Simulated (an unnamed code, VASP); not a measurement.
## Two plane-wave programs on Ca2Ge3N

```
Ca Ge N
1.0
     5.83241    0.00000    0.00000
    -2.91620    5.05101    0.00000
     0.00000    0.00000    3.65851
Ca Ge N
2 3 1
Direct
  0.33333 0.66667 0.00000
  0.66667 0.33333 0.00000
  0.50000 0.00000 0.50000
  0.50000 0.50000 0.50000
  0.00000 0.50000 0.50000
  0.00000 0.00000 0.00000
```

Change from the starting cell: species swapped into the HfCo3B2 type (P6/mmm, No. 191).

Alike in both runs: task relaxation of cell and atoms; functional PBE; k mesh 3 × 3 × 6; occupations gaussian, width 0.1 eV; no spin polarisation.

```csv
,VASP,unnamed code
version,VASP 6.6.1,unnamed code
potentials or method,"VASP PAW PBE potentials, release 64 (Ca_sv, Ge_d, N), cutoff 600 eV","scalar-relativistic, plane waves, PAW"
valence electrons in the cell,67,67
```

|  | VASP | unnamed code | unnamed code less VASP |
| --- | --- | --- | --- |
| gap on the k mesh at the Fermi level, each at its own relaxed structure (eV) | none | none | - |
| relaxed volume (Å³/atom) | 21.38 | 21.68 | +0.298 |
| relaxed cell length with the largest relative difference (Å) | 5.503 | 5.640 | +0.1370 |

A gap of «none» marks a metal or a gap that the smearing closes.

The k mesh is coarse, so the values compare programs but aren't converged. Noted on VASP's run: the volume moved by over 15 %.

Run times:

|  | VASP | unnamed code |
| --- | --- | --- |
| wall time | not given | 85 s |
| run on | 1 core | 1 thread |
| processor | Intel Xeon Platinum 8488C (Sapphire Rapids) | Intel Xeon Platinum 8259CL (Skylake/Cascade Lake) |
| launch command | `mpirun -np 1 vasp_std > vasp.out` | `dft run input.yaml --threads 1 --pin off --max-ram 2560MiB --backend cpu --events-out ev --progress --plain --runs-dir out` |

Each run was timed once on a shared host, so it is rough. The unnamed code's time covers its whole relaxation, of 19 steps. The unnamed code was a development build.
